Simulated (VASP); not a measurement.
Wanted: the native input for a VASP 6.6.1 run.

```
Task                   : single point
Functional             : LDA
Potentials or basis    : VASP PAW LDA potentials, release 64 (Al, N_h)
Cutoff                 : 1000 eV
k mesh                 : 2 × 2 × 1
Occupations            : fermi-dirac, width 0.02 eV
Spin                   : no spin polarisation
Dipole correction      : no
Further INCAR settings : ALGO = Normal; EDIFF = 1e-06; NBANDS = 42; NELMDL = -8
```

The structure of Al3N4 lies in POSCAR:

```
Al3N4
1.0
    5.3866780000      0.0000000000      0.0000000000
   -2.6933390000      5.2171280000      0.0000000000
    0.0000000000      0.0000000000     17.2778170000
Al N
6 8
Direct
    0.6666632013      0.0000000000      0.0578776821
    0.1986609182      0.5186953435      0.0656738059
    0.1429930149      0.0142415521      0.1430562669
    0.6314851292      0.5096673879      0.1263701311
    0.6673545604     -0.0386419501      0.2121622193
    0.1404217756      0.4837144115      0.2224586590
    0.5351875091      0.6662669576      0.0335459046
    1.0269374710      0.1554878470      0.0564191645
    0.0319950501      0.6658452697      0.1353585352
    0.5125773722      0.1113447859      0.1349765425
    0.5125648944      0.6260340939      0.2186213687
    0.0138204504      0.1303015759      0.2294965851
    1.0814763820      0.6277208456      0.3332886325
    1.0866491541      0.7605908845      0.3784100734
```

These files were run (other wordings do the same):

INCAR

```
SYSTEM = Al3N4
ALGO = Normal ; EDIFF = 1E-6
ENCUT = 1000 ; GGA = CA
GGA_COMPAT = .FALSE. ; ISIF = 2
ISMEAR = -1 ; LASPH = .TRUE.
LCHARG = .FALSE. ; LREAL = .FALSE.
LWAVE = .FALSE. ; NBANDS = 42
NELM = 120 ; NELMDL = -8
PREC = Accurate ; SIGMA = 0.02
```

KPOINTS

```
k-points
0
G
  2 2 1
  0 0 0
```

Potentials or basis: VASP PAW LDA potentials, release 64 (Al, N_h).

Launch:

```sh
$ cat potpaw_LDA.64/Al/POTCAR potpaw_LDA.64/N_h/POTCAR > POTCAR
$ mpirun -np 1 vasp_std > vasp.out
```

It gave:

```
Largest force          : 3.633 eV/Å
Band gap on the k mesh : 0.92 eV (least direct gap 0.97 eV)
```

Caveat: the k points lie up to 0.66 Å⁻¹ apart; there is no dipole correction, which matters where the two faces differ.

Wall time 7.4 min on 1 thread of Intel(R) Xeon(R) 6975P-C (Granite Rapids), on a shared host, peak memory 0.84 GiB.
